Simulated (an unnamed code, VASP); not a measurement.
Two plane-wave programs on Ni

```xyz
2
Lattice="2.4835 0.0000 0.0000 -1.2418 2.1508 0.0000 0.0000 0.0000 4.0897" Properties=species:S:1:pos:R:3 pbc="T T T"
Ni    0.0000    1.4339    3.0673
Ni    1.2418    0.7169    1.0224
```

Alike in both runs: functional PBE; k mesh 20 × 20 × 10; occupations gaussian, width 0.05 eV; collinear spin.

The unnamed code relaxed the structure, and its values are those at the end. VASP's run is a single point on that final structure, the one shown.

```csv
,VASP,unnamed code
version,VASP 6.6.1,unnamed code
potentials or method,"VASP PAW PBE potentials, release 64 (Ni)","scalar-relativistic, plane waves, PAW"
plane-wave cutoff (eV),520,420
valence electrons in the cell,20,36
```

VASP gave:

```
pressure (GPa)                                                : -0.1
net moment per atom (μB)                                      : 0.63
size of the moment on the site where the two differ most (μB) : 0.65
```

Estimate the unnamed code's values.

pressure (GPa): -0.1; net moment per atom (μB): 0.64; size of the moment on the site where the two differ most (μB): 0.68.

Site moments also hang on the region over which each program counts them. VASP's potentials hold 20 valence electrons a cell and the unnamed code's 36, so a difference there can come from the potentials and not from the codes.
